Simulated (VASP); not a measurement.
# Ga32SnP31 (a cell with a defect) in VASP: single point with PBEsol

Aim: the single point of Ga32SnP31 (a cell with a defect) with PBEsol.

Program: VASP 6.6.1. These are calculated values, not measurements. Logs are shortened: lines on timing, memory, paths and dates and some standing lists are left out, and cuts for length are marked.

## (1) The cell of the first run

The cell holds a defect, 64 atoms: a = 10.877 Å, b = 10.877 Å, c = 10.877 Å, α = 90.00°, β = 90.00°, γ = 90.00°.

## (2) Single point, PBEsol

The input, INCAR:

```
SYSTEM = Ga32SnP31
  ALGO = Normal
  EDIFF = 1E-6
  ENCUT = 400
  GGA = PS
  GGA_COMPAT = .False.
  ISIF = 2
  ISMEAR = -1
  ISYM = 0
  LASPH = .True.
  LCHARG = .False.
  LREAL = Auto
  LWAVE = .False.
  NBANDS = 330
  NELECT = 586.0
  NELM = 120
  PREC = Accurate
  SIGMA = 0.05
```

The input, KPOINTS:

```
Automatic mesh
0
Gamma
  1 1 1
  0.25 0.25 0.25
```

The input, POSCAR:

```
Ga32SnP31
1.0
   10.8769760000      0.0000000000      0.0000000000
    0.0000000000     10.8769760000      0.0000000000
    0.0000000000      0.0000000000     10.8769760000
Ga P Sn
32 31 1
Direct
    0.9997200000      0.9993320000      0.9996120000
    0.0015420000      0.0011760000      0.5004800000
    0.0015610000      0.5001880000      0.0014320000
    0.9998740000      0.4998070000      0.5000960000
    0.5006360000      0.0011480000      0.0014250000
    0.5002540000      0.9995030000      0.5001060000
    0.5002550000      0.4998060000      0.9997750000
    0.4933070000      0.4928470000      0.4931980000
    0.2504470000      0.2500020000      0.0000470000
    0.2490930000      0.2486530000      0.5005200000
    0.2480690000      0.7496690000      0.0018290000
    0.2507880000      0.7498310000      0.5001030000
    0.7501000000      0.2476430000      0.0017780000
    0.7502730000      0.2503980000      0.5001190000
    0.7496790000      0.7492790000      0.9989080000
    0.7574160000      0.7569790000      0.4918050000
    0.2503750000      0.9997500000      0.2502930000
    0.2478830000      0.0016560000      0.7499330000
    0.2489660000      0.5004040000      0.2489250000
    0.2507390000      0.4998430000      0.7501040000
    0.7500260000      0.0016370000      0.2478700000
    0.7496530000      0.9986580000      0.7494970000
    0.7502260000      0.4998700000      0.2506490000
    0.7572580000      0.4917530000      0.7572120000
    0.0002000000      0.2500190000      0.2502660000
    0.0018790000      0.2477060000      0.7499430000
    0.0018980000      0.7497320000      0.2478560000
    0.9991330000      0.7492720000      0.7495410000
    0.5006550000      0.2486970000      0.2488860000
    0.5002880000      0.2503430000      0.7501320000
    0.5003020000      0.7498350000      0.2506620000
    0.4918280000      0.7570490000      0.7571880000
    0.1249000000      0.1244760000      0.1247750000
    0.1250820000      0.1248990000      0.6243310000
    0.1251130000      0.6241510000      0.1250210000
    0.1251730000      0.6246170000      0.6248810000
    0.6244740000      0.1248500000      0.1249970000
    0.6250270000      0.1247910000      0.6248760000
    0.6250420000      0.6246430000      0.1250350000
    0.3749690000      0.3746940000      0.1252520000
    0.3723010000      0.3718730000      0.6241260000
    0.3749050000      0.8747890000      0.1249490000
    0.3713420000      0.8785470000      0.6258760000
    0.8751800000      0.3745070000      0.1249200000
    0.8787420000      0.3711570000      0.6258980000
    0.8747340000      0.8744530000      0.1243200000
    0.8777550000      0.8773420000      0.6236300000
    0.3750550000      0.1249660000      0.3748890000
    0.3748700000      0.1246410000      0.8750550000
    0.3723340000      0.6238350000      0.3721830000
    0.3714550000      0.6255870000      0.8787080000
    0.8752090000      0.1246560000      0.3747680000
    0.8747910000      0.1240300000      0.8746500000
    0.8788380000      0.6255840000      0.3712950000
    0.8777770000      0.6233840000      0.8776130000
    0.1253420000      0.3746620000      0.3748880000
    0.1250440000      0.3744850000      0.8750590000
    0.1250210000      0.8747830000      0.3747780000
    0.1244470000      0.8744000000      0.8747010000
    0.6242320000      0.3718890000      0.3722010000
    0.6259830000      0.3710760000      0.8786900000
    0.6260380000      0.8784540000      0.3713150000
    0.6237480000      0.8773370000      0.8775880000
    0.6256230000      0.6254630000      0.6255670000
```

Potentials or basis: VASP PAW PBE potentials, release 64 (Ga_d, P, Sn_d).

Command:

```console
cat potpaw_PBE.64/Ga_d/POTCAR potpaw_PBE.64/P/POTCAR potpaw_PBE.64/Sn_d/POTCAR > POTCAR
mpirun -np 1 vasp_std > vasp.out
```

OUTCAR:

```text
SYSTEM = Ga32SnP31
   EDIFF = 1E-6
   ENCUT = 400
   GGA = PS
   ISIF = 2
   ISMEAR = -1
   ISYM = 0
   LASPH = .True.
   LREAL = Auto
   NELECT = 586.0
   NELM = 120
   PREC = Accurate

 ion  position               nearest neighbor table
   1  1.000  0.999  1.000-  59 2.35  46 2.35  53 2.35  33 2.36
   2  0.002  0.001  0.500-  47 2.33  34 2.33  52 2.36  58 2.36
   3  0.002  0.500  0.001-  55 2.33  35 2.33  44 2.36  57 2.36
   4  1.000  0.500  0.500-  36 2.35  45 2.36  54 2.36  56 2.36
   5  0.501  0.001  0.001-  63 2.33  37 2.33  42 2.36  49 2.36
   6  0.500  1.000  0.500-  38 2.35  62 2.36  43 2.36  48 2.36
[... 56 lines left out ...]
  63  0.624  0.877  0.878-   5 2.33  32 2.34  15 2.36  22 2.36
  64  0.626  0.625  0.626-  24 2.49  32 2.49  16 2.49   8 2.49

IMPORTANT INFORMATION: All symmetrisations will be switched off!
NOSYMM: (Re-)initialisation of all symmetry stuff for point group C_1.

----------------------------------------------------------------------------------------

                                     Primitive cell

  volume of cell :    1286.8399

  direct lattice vectors                    reciprocal lattice vectors
    10.876976000  0.000000000  0.000000000     0.091937318  0.000000000  0.000000000
     0.000000000 10.876976000  0.000000000     0.000000000  0.091937318  0.000000000
     0.000000000  0.000000000 10.876976000     0.000000000  0.000000000  0.091937318

  length of vectors
    10.876976000 10.876976000 10.876976000     0.091937318  0.091937318  0.091937318

  position of ions in fractional coordinates (direct lattice)
     0.999720000  0.999332000  0.999612000
     0.001542000  0.001176000  0.500480000
     0.001561000  0.500188000  0.001432000
     0.999874000  0.499807000  0.500096000
     0.500636000  0.001148000  0.001425000
     0.500254000  0.999503000  0.500106000
[... 56 lines left out ...]
     0.623748000  0.877337000  0.877588000
     0.625623000  0.625463000  0.625567000

  ion indices of the primitive-cell ions
   primitive index   ion index
                 1           1
                 2           2
                 3           3
                 4           4
                 5           5
                 6           6
[... 56 lines left out ...]
                63          63
                64          64

----------------------------------------------------------------------------------------

 KPOINTS: Automatic mesh

Automatic generation of k-mesh.
[... 48 lines left out ...]
   NSW    =      0    number of steps for IOM
   IBRION =     -1    ionic relax: 0-MD 1-quasi-New 2-CG
   NFREE  =      0    steps in history (QN), initial steepest desc. (CG)
   ISIF   =      2    stress and relaxation
   ISYM   =      0    0-nonsym 1-usesym 2-fastsym
   POTIM  = 0.5000    time-step for ionic-motion
   TEBEG  =    0.0;   TEEND  =   0.0 temperature during run
   PSTRESS=    0.0 pullay stress
   NELECT =     586.0000    total number of electrons
   NUPDOWN=      -1.0000    fix difference up-down
   EMIN   =  10.00;   EMAX   =-10.00  energy-range for DOS
   EFERMI =   0.00;   METHOD = LEGACY
   ISMEAR =    -1;   SIGMA  =   0.05  broadening in eV -4-tet -1-fermi 0-gaus
   EFERMI_NEDOS =   21; number of points for ismear=-14 and -15
   IALGO  =     38    algorithm
   IMIX   =      4    mixing-type and parameters
     AMIX     =   0.40;   BMIX     =  1.00
     AMIX_MAG =   1.60;   BMIX_MAG =  1.00
  volume/ion in A,a.u.               =      20.11       135.69
  Fermi-wavevector in a.u.,A,eV,Ry     =   1.259503  2.380116 21.583572  1.586348
  Thomas-Fermi vector in A             =   2.393059
   LORBIT       =      0    0 simple, 1 ext, 2 COOP (PROOUT), +10 PAW based schemes
   GGA     = PS    functional components
   LHFCALC =     F    Hartree Fock is set to
   AEXX    =    0.0000 exact exchange contribution
   IVDW    =     0    specifies the selected vdW correction
   LEPSILON=     F    determine dielectric tensor
   LRPA    =     F    only Hartree local field effects (RPA)
 non-spin polarized calculation
  energy-cutoff  :      400.00
  volume of cell :     1286.84
 maximum number of plane-waves:     23336
 NGX is ok and might be reduce to    70
   NGX = 35   NGY = 35   NGZ = 35

 number of electron     585.9999495 magnetization

 Free energy of the ion-electron system (eV)
  ---------------------------------------------------
  ext. energy  EPLUGINS =         0.00000000
  ---------------------------------------------------
  free energy    TOTEN  =      -308.66244241 eV

  energy without entropy =     -308.66244068  energy(sigma->0) =     -308.66244154

 E-fermi :   5.6566     XC(G=0): -10.1012

 val. band max:        4.9030329674   @ k =   0.2500  -0.2500   0.2500
 cond. band min:       6.4017087265   @ k =   0.2500  -0.2500   0.2500
 fundamental gap:      1.4986757592
 Fermi energy:         5.6566158809

 k-point     1 :       0.2500    0.2500    0.2500
  band No.  band energies     occupation
      1     -14.9819      2.00000
      2     -14.9810      2.00000
      3     -14.9808      2.00000
      4     -14.9101      2.00000
      5     -14.9101      2.00000
      6     -10.0058      2.00000
[... 1221 lines left out ...]
    304       7.2661      0.00000
    305       7.3421      0.00000
 [bands above 305 left out]

------------------------ aborting loop because EDIFF is reached ----------------------------------------

  FORCE on cell =-STRESS in cart. coord.  units (eV):
  Direction    XX          YY          ZZ          XY          YZ          ZX
  --------------------------------------------------------------------------------------
  -------------------------------------------------------------------------------------
  Total       16.0389557     16.0353424     16.0357399      0.2659620      0.3027077      0.2772031
  in kB       19.9692686     19.9647700     19.9652648      0.3311354      0.3768856      0.3451312
  external PRESSURE =      19.9664344 kB  Pullay stress =       0.0000000 kB

 VOLUME and BASIS-vectors are now :
 -----------------------------------------------------------------------------
  energy-cutoff  :      400.00
  volume of cell :     1286.84
      direct lattice vectors                 reciprocal lattice vectors
    10.876976000  0.000000000  0.000000000     0.091937318  0.000000000  0.000000000
     0.000000000 10.876976000  0.000000000     0.000000000  0.091937318  0.000000000
     0.000000000  0.000000000 10.876976000     0.000000000  0.000000000  0.091937318

 POSITION                                       TOTAL-FORCE (eV/Angst)
 -----------------------------------------------------------------------------------
     10.87393     10.86971     10.87276        -0.011193     -0.010849     -0.010903
      0.01677      0.01279      5.44371        -0.013993     -0.015234     -0.016055
      0.01698      5.44053      0.01558        -0.016082     -0.015651     -0.016249
     10.87561      5.43639      5.43953        -0.021599     -0.009120     -0.010128
      5.44541      0.01249      0.01550        -0.020271     -0.014065     -0.015036
      5.44125     10.87157      5.43964        -0.012839     -0.023177     -0.011751
[... 56 lines left out ...]
      6.78449      9.54277      9.54550        -0.001466      0.045577      0.044692
      6.80489      6.80315      6.80428        -0.024527     -0.024327     -0.029118
 -----------------------------------------------------------------------------------
    total drift:                                0.012241     -0.023367      0.000648

  FREE ENERGIE OF THE ION-ELECTRON SYSTEM (eV)
  ---------------------------------------------------
  free  energy   TOTEN  =      -308.6624424060 eV

  energy  without entropy=     -308.6624406759  energy(sigma->0) =     -308.66244154
```

Run time: 1.6 h. Hardware: 1 thread of Intel Xeon 8259CL, shared host; peak memory 1.2 GiB.

Results:

```yaml
Free_energy: -308.6624 eV
Largest_force: 0.066 eV/Å
```

Forces on the atoms (eV/Å):
```
Ga  -0.011 -0.011 -0.011
Ga  -0.014 -0.015 -0.016
Ga  -0.016 -0.016 -0.016
Ga  -0.022 -0.009 -0.010
Ga  -0.020 -0.014 -0.015
Ga  -0.013 -0.023 -0.012
Ga  -0.014 -0.009 -0.021
Ga   0.009  0.013  0.011
Ga  -0.014 -0.011 -0.012
Ga  -0.025 -0.020 -0.015
Ga  -0.006 -0.025 -0.009
Ga  -0.013 -0.009 -0.005
Ga  -0.026 -0.003 -0.009
Ga  -0.011 -0.014 -0.006
Ga  -0.012 -0.011 -0.006
Ga  -0.016 -0.014 -0.017
Ga  -0.007 -0.012 -0.009
Ga  -0.003 -0.010 -0.025
Ga  -0.020 -0.018 -0.022
Ga  -0.010 -0.007 -0.010
Ga  -0.025 -0.009 -0.003
Ga  -0.012 -0.006 -0.010
Ga  -0.011 -0.009 -0.013
Ga  -0.012 -0.023 -0.011
Ga  -0.015 -0.012 -0.011
Ga  -0.011 -0.004 -0.026
Ga  -0.009 -0.026 -0.002
Ga  -0.011 -0.010 -0.012
Ga  -0.015 -0.021 -0.020
Ga  -0.010 -0.011 -0.011
Ga  -0.009 -0.009 -0.013
Ga  -0.016 -0.012 -0.009
P    0.013  0.015  0.010
P    0.009  0.004  0.052
P    0.008  0.054  0.006
P    0.017  0.013  0.012
P    0.052  0.006  0.008
P    0.016  0.016  0.014
P    0.013  0.012  0.015
P    0.012  0.012  0.005
P   -0.005 -0.004  0.025
P    0.008  0.010  0.012
P    0.027 -0.014  0.012
P    0.010  0.005  0.013
P   -0.013  0.025  0.016
P    0.017  0.017  0.020
P    0.048  0.046  0.001
P    0.010  0.002  0.009
P    0.009  0.011  0.010
P   -0.005  0.023 -0.005
P    0.026  0.014 -0.016
P    0.008  0.014  0.004
P    0.017  0.022  0.016
P   -0.013  0.018  0.027
P    0.046  0.000  0.046
P    0.008  0.009  0.012
P    0.013  0.006  0.012
P    0.013  0.009  0.006
P    0.022  0.018  0.015
P    0.025 -0.004 -0.010
P    0.020  0.027 -0.015
P    0.014 -0.013  0.027
P   -0.001  0.046  0.045
Sn  -0.025 -0.024 -0.029
```

Caveat: the cell carries a net charge on a neutralising background, which shifts energy and pressure; the cell is charged against a uniform background, so pressure and absolute levels hang on convention; the PAW data sets were made with another functional, which shifts forces and pressure a little; spin-orbit coupling is left out, which moves the levels of the heavy elements.
